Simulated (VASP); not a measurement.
A run of VASP 6.6.1:

INCAR

```
SYSTEM = NbCd3
PREC = Accurate
ENCUT = 500
EDIFF = 1E-6
ISMEAR = 0
SIGMA = 0.05
LREAL = .False.
LASPH = .True.
NELM = 120
ALGO = Normal
ISIF = 2
LWAVE = .False.
LCHARG = .False.
GGA = PE
NBANDS = 32
GGA_COMPAT = .False.
```

File KPOINTS:

```
regular mesh
0
Gamma
  10 10 10
  0 0 0
```

The input POSCAR:

```
NbCd3
1.0
    4.2150000000      0.0000000000      0.0000000000
    0.0000000000      4.2150000000      0.0000000000
    0.0000000000      0.0000000000      4.2150000000
Nb Cd
1 3
Direct
    0.0000000000      0.0000000000      0.0000000000
    0.0000000000      0.5000000000      0.5000000000
    0.5000000000      0.0000000000      0.5000000000
    0.5000000000      0.5000000000      0.0000000000
```

Potentials or basis: VASP PAW PBE potentials, release 64 (Nb_sv, Cd).

The run is started by

```bash
$ cat potpaw_PBE.64/Nb_sv/POTCAR potpaw_PBE.64/Cd/POTCAR > POTCAR
$ mpirun -np 1 vasp_std > vasp.out
```

Hardware: 1 thread of Intel(R) Xeon(R) Processor (Emerald Rapids), with other jobs on the host.

Question: How long does it take, and how much memory?

Answer: Run time: 54 s on 1 thread of Intel(R) Xeon(R) Processor (Emerald Rapids), with other jobs on the host, peak memory 0.24 GiB. Counts: scf iterations 13, k points 56.
